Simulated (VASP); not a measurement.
# Cl2 in VASP: relaxation of the atoms with PBE+D3(BJ)

Aim: the relaxation of the atoms of Cl2 with PBE+D3(BJ).

Everything below comes from runs of VASP 6.6.1. Logs are shortened: lines on timing, memory, paths and dates and some standing lists are left out, and cuts for length are marked.

## 1. The cell of the first run

The cell holds a molecule in a box, 2 atoms: a = 10.000 Å, b = 10.500 Å, c = 11.000 Å, α = 90.00°, β = 90.00°, γ = 90.00°.

## 2. Relaxation of the atoms, PBE+D3(BJ)

Contents of INCAR:

```
SYSTEM = Cl
PREC     = Accurate       ! precision mode
ENCUT    = 450            ! plane-wave cutoff, eV
EDIFF    = 1E-7           ! SCF threshold, eV
ISMEAR   = 0              ! smearing method
SIGMA    = 0.01           ! smearing width, eV
LREAL    = .FALSE.        ! projectors in reciprocal space
LASPH    = .TRUE.         ! aspherical terms in the spheres
NELM     = 120            ! most SCF steps
ALGO     = Normal         ! electronic algorithm
ISIF     = 2              ! what is computed and relaxed
LWAVE    = .FALSE.        ! write WAVECAR
LCHARG   = .FALSE.        ! write CHGCAR
GGA      = PE             ! functional
IVDW     = 12             ! dispersion correction
IBRION   = 2              ! ionic algorithm
NSW      = 80             ! ionic steps
EDIFFG   = -0.004         ! ionic threshold
GGA_COMPAT= .FALSE.      
NELMIN   = 4            
NELMDL   = -8
```

Contents of KPOINTS:

```
Automatic mesh
0
G
  1 1 1
  0 0 0
```

Contents of POSCAR:

```
Cl
1.0
   10.0000000000      0.0000000000      0.0000000000
    0.0000000000     10.5000000000      0.0000000000
    0.0000000000      0.0000000000     11.0000000000
Cl
2
Direct
    0.5000000000      0.5000000000      0.4095454545
    0.5000000000      0.5000000000      0.5904545455
```

Potentials or basis: VASP PAW PBE potentials, release 64 (Cl).

The run is started by

```sh
cat potpaw_PBE.64/Cl/POTCAR > POTCAR
mpirun -np 1 vasp_gam > vasp.out
```

OUTCAR:

```text
SYSTEM = Cl
   PREC = Accurate
   ENCUT = 450
   EDIFF = 1E-7
   ISMEAR = 0
   LREAL = .FALSE.
   LASPH = .TRUE.
   NELM = 120
   ISIF = 2
   GGA = PE
   IVDW = 12
   IBRION = 2
   NSW = 80
   EDIFFG = -0.004
   NELMIN = 4
   NELMDL = -8
 IVDW          = 12

 ion  position               nearest neighbor table
   1  0.500  0.500  0.410-   2 1.99
   2  0.500  0.500  0.590-   1 1.99

  LATTYP: Found a simple orthorhombic cell.
 ALAT       =    10.0000000000
 B/A-ratio  =     1.0500000000
 C/A-ratio  =     1.1000000000

  Lattice vectors:

 A1 = (  10.0000000000,   0.0000000000,   0.0000000000)
 A2 = (   0.0000000000,  10.5000000000,   0.0000000000)
 A3 = (   0.0000000000,   0.0000000000,  11.0000000000)

Analysis of symmetry for initial positions (statically):
=====================================================================
 Subroutine PRICEL returns:
 Original cell was already a primitive cell.

 Routine SETGRP: Setting up the symmetry group for a
 simple orthorhombic supercell.

 Subroutine GETGRP returns: Found  8 space group operations
 (whereof  8 operations were pure point group operations)
 out of a pool of  8 trial point group operations.

The static configuration has the point symmetry D_2h.

Analysis of symmetry for dynamics (positions and initial velocities):
=====================================================================
 Subroutine PRICEL returns:
 Original cell was already a primitive cell.

 Routine SETGRP: Setting up the symmetry group for a
 simple orthorhombic supercell.

 Subroutine GETGRP returns: Found  8 space group operations
 (whereof  8 operations were pure point group operations)
 out of a pool of  8 trial point group operations.

The dynamic configuration has the point symmetry D_2h.

 Subroutine INISYM returns: Found  8 space group operations
 (whereof  8 operations are pure point group operations),
 and found     1 'primitive' translations

----------------------------------------------------------------------------------------

                                     Primitive cell

  volume of cell :    1155.0000

  direct lattice vectors                    reciprocal lattice vectors
    10.000000000  0.000000000  0.000000000     0.100000000  0.000000000  0.000000000
     0.000000000 10.500000000  0.000000000     0.000000000  0.095238095  0.000000000
     0.000000000  0.000000000 11.000000000     0.000000000  0.000000000  0.090909091

  length of vectors
    10.000000000 10.500000000 11.000000000     0.100000000  0.095238095  0.090909091

  position of ions in fractional coordinates (direct lattice)
     0.500000000  0.500000000  0.409545454
     0.500000000  0.500000000  0.590454546

  ion indices of the primitive-cell ions
   primitive index   ion index
                 1           1
                 2           2

----------------------------------------------------------------------------------------

 KPOINTS: Automatic mesh

Automatic generation of k-mesh.
 Grid dimensions read from file:
 generate k-points for:    1    1    1

 Generating k-lattice:

  Cartesian coordinates                     Fractional coordinates (reciprocal lattice)
     0.100000000  0.000000000  0.000000000     1.000000000  0.000000000  0.000000000
     0.000000000  0.095238095  0.000000000     0.000000000  1.000000000  0.000000000
     0.000000000  0.000000000  0.090909091     0.000000000  0.000000000  1.000000000

  Length of vectors
     0.100000000  0.095238095  0.090909091

  Shift w.r.t. Gamma in fractional coordinates (k-lattice)
     0.000000000  0.000000000  0.000000000

 Subroutine IBZKPT returns following result:
 ===========================================

 Found      1 irreducible k-points:

 Following reciprocal coordinates:
            Coordinates               Weight
  0.000000  0.000000  0.000000      1.000000
   k-points           NKPTS =      1   k-points in BZ     NKDIM =      1   number of bands    NBANDS=     11
   number of dos      NEDOS =    301   number of ions     NIONS =      2
   total plane-waves  NPLWV = 448000
   dimension x,y,z NGX =    70 NGY =   80 NGZ =   80
   dimension x,y,z NGXF=   140 NGYF=  160 NGZF=  160
   ions per type =               2
   NGX,Y,Z   is equivalent  to a cutoff of  11.64, 12.67, 12.09 a.u.
   NGXF,Y,Z  is equivalent  to a cutoff of  23.27, 25.33, 24.18 a.u.
 SYSTEM =  Cl
   PREC   = accura    normal or accurate (medium, high low for compatibility)
   ISTART =      0    job   : 0-new  1-cont  2-samecut
   ICHARG =      2    charge: 1-file 2-atom 10-const
   ISPIN  =      1    spin polarized calculation?
   LNONCOLLINEAR =      F non collinear calculations
   LSORBIT =      F    spin-orbit coupling
   LASPH  =      T    aspherical Exc in radial PAW
   ENCUT  =  450.0 eV  33.07 Ry    5.75 a.u.  17.30 18.16 19.03*2*pi/ulx,y,z
   NELM   =    120;   NELMIN=  4; NELMDL= -8     # of ELM steps
   EDIFF  = 0.1E-06   stopping-criterion for ELM
   LREAL  =      F    real-space projection
   EDIFFG = -.4E-02   stopping-criterion for IOM
   NSW    =     80    number of steps for IOM
   IBRION =      2    ionic relax: 0-MD 1-quasi-New 2-CG
   NFREE  =      1    steps in history (QN), initial steepest desc. (CG)
   ISIF   =      2    stress and relaxation
   ISYM   =      2    0-nonsym 1-usesym 2-fastsym
   POTIM  = 0.5000    time-step for ionic-motion
   TEBEG  =    0.0;   TEEND  =   0.0 temperature during run
   PSTRESS=    0.0 pullay stress
   NELECT =      14.0000    total number of electrons
   NUPDOWN=      -1.0000    fix difference up-down
   EMIN   =  10.00;   EMAX   =-10.00  energy-range for DOS
   EFERMI =   0.00;   METHOD = LEGACY
   ISMEAR =     0;   SIGMA  =   0.01  broadening in eV -4-tet -1-fermi 0-gaus
   EFERMI_NEDOS =   21; number of points for ismear=-14 and -15
   IALGO  =     38    algorithm
   IMIX   =      4    mixing-type and parameters
     AMIX     =   0.40;   BMIX     =  1.00
     AMIX_MAG =   1.60;   BMIX_MAG =  1.00
  volume/ion in A,a.u.               =     577.50      3897.16
  Fermi-wavevector in a.u.,A,eV,Ry     =   0.376060  0.710650  1.924149  0.141421
  Thomas-Fermi vector in A             =   1.307622
   LORBIT       =      0    0 simple, 1 ext, 2 COOP (PROOUT), +10 PAW based schemes
   GGA     = PE    functional components
   LHFCALC =     F    Hartree Fock is set to
   AEXX    =    0.0000 exact exchange contribution
   IVDW    =    12    specifies the selected vdW correction
   LEPSILON=     F    determine dielectric tensor
   LRPA    =     F    only Hartree local field effects (RPA)
 conjugate gradient relaxation of ions
 non-spin polarized calculation
 Gauss-broadening in eV      SIGMA  =   0.01
  energy-cutoff  :      450.00
  volume of cell :     1155.00
 maximum number of plane-waves:     12503
 NGX is ok and might be reduce to    70

--------------------------------------- Ionic step        1  -------------------------------------------

 number of electron      13.9999990 magnetization

 Free energy of the ion-electron system (eV)
  ---------------------------------------------------
  ext. energy  EPLUGINS =         0.00000000
  ---------------------------------------------------
  free energy    TOTEN  =        -3.59718446 eV

  energy without entropy =       -3.59718446  energy(sigma->0) =       -3.59718446

------------------------ aborting loop because EDIFF is reached ----------------------------------------

 Edisp (eV)   -0.02894

 E8    (eV) :    -0.0111

  FORCE on cell =-STRESS in cart. coord.  units (eV):
  Direction    XX          YY          ZZ          XY          YZ          ZX
  --------------------------------------------------------------------------------------
  -------------------------------------------------------------------------------------
  Total      -0.03648    -0.03724     0.09466     0.00000     0.00000     0.00000
  in kB      -0.05061    -0.05166     0.13131     0.00000     0.00000     0.00000
  external pressure =        0.01 kB  Pullay stress =        0.00 kB

 VOLUME and BASIS-vectors are now :
 -----------------------------------------------------------------------------
  energy-cutoff  :      450.00
  volume of cell :     1155.00
      direct lattice vectors                 reciprocal lattice vectors
    10.000000000  0.000000000  0.000000000     0.100000000  0.000000000  0.000000000
     0.000000000 10.500000000  0.000000000     0.000000000  0.095238095  0.000000000
     0.000000000  0.000000000 11.000000000     0.000000000  0.000000000  0.090909091
[... 41 lines left out ...]
 POSITION                                       TOTAL-FORCE (eV/Angst)
 -----------------------------------------------------------------------------------
      5.00000      5.25000      4.50179         0.000000      0.000000      0.054256
      5.00000      5.25000      6.49821         0.000000      0.000000     -0.054256
 -----------------------------------------------------------------------------------
    total drift:                                0.000000      0.000000     -0.000000

  FREE ENERGIE OF THE ION-ELECTRON SYSTEM (eV)
  ---------------------------------------------------
  free  energy   TOTEN  =        -3.6261567850 eV

  energy  without entropy=       -3.6261567850  energy(sigma->0) =       -3.62615679

--------------------------------------- Ionic step        3  -------------------------------------------

 number of electron      13.9999989 magnetization

 Free energy of the ion-electron system (eV)
  ---------------------------------------------------
  ext. energy  EPLUGINS =         0.00000000
  ---------------------------------------------------
  free energy    TOTEN  =        -3.59730298 eV

  energy without entropy =       -3.59730298  energy(sigma->0) =       -3.59730298

 E-fermi :  -6.9218     XC(G=0):  -0.8242

 val. band max:       -6.9817333865   @ k =   0.0000   0.0000   0.0000
 cond. band min:      -3.9228817058   @ k =   0.0000   0.0000   0.0000
 fundamental gap:      3.0588516807
 Fermi energy:        -6.9217994128

 k-point     1 :       0.0000    0.0000    0.0000
  band No.  band energies     occupation
      1     -23.2223      2.00000
      2     -18.9742      2.00000
      3     -11.6542      2.00000
      4      -9.6445      2.00000
      5      -9.6445      2.00000
      6      -6.9818      2.00000
      7      -6.9817      2.00000
      8      -3.9229      0.00000
      9      -0.3157      0.00000
     10       0.9142      0.00000
     11       0.9894      0.00000

------------------------ aborting loop because EDIFF is reached ----------------------------------------

 Edisp (eV)   -0.02893

 E8    (eV) :    -0.0111

  FORCE on cell =-STRESS in cart. coord.  units (eV):
  Direction    XX          YY          ZZ          XY          YZ          ZX
  --------------------------------------------------------------------------------------
  -------------------------------------------------------------------------------------
  Total      -0.03591    -0.03667    -0.03728     0.00000     0.00000     0.00000
  in kB      -0.04981    -0.05087    -0.05171     0.00000     0.00000     0.00000
  external pressure =       -0.05 kB  Pullay stress =        0.00 kB
[... 10 lines left out ...]
 POSITION                                       TOTAL-FORCE (eV/Angst)
 -----------------------------------------------------------------------------------
      5.00000      5.25000      4.50325         0.000000      0.000000     -0.000261
      5.00000      5.25000      6.49675         0.000000      0.000000      0.000261
 -----------------------------------------------------------------------------------
    total drift:                                0.000000      0.000000     -0.000000

  FREE ENERGIE OF THE ION-ELECTRON SYSTEM (eV)
  ---------------------------------------------------
  free  energy   TOTEN  =        -3.6262354909 eV

  energy  without entropy=       -3.6262354909  energy(sigma->0) =       -3.62623549

 reached required accuracy - stopping structural energy minimisation
```

Wall time 2.6 min (1 thread of Intel Xeon (Emerald Rapids), shared host); peak memory 0.87 GiB.

Results:

```
Free energy                     : -3.6262 eV
Energy gained by relaxing       : 0.1 meV/atom
Ionic steps                     : 3
Gap between the frontier levels : 3.06 eV
Dispersion energy per atom      : -0.014 eV
```

Step by step:
```tsv
step	energy change (eV)	largest force (eV/Å)	pressure (GPa)
1	0.0000	0.0666	0.00
2	0.0000	0.0543	-0.01
3	-0.0001	0.0003	-0.01
```

Final structure:
```xyz
2
Lattice="10.0000 0.0000 0.0000 0.0000 10.5000 0.0000 0.0000 0.0000 11.0000" Properties=species:S:1:pos:R:3 pbc="T T T"
Cl    5.0000    5.2500    4.5033
Cl    5.0000    5.2500    6.4967
```
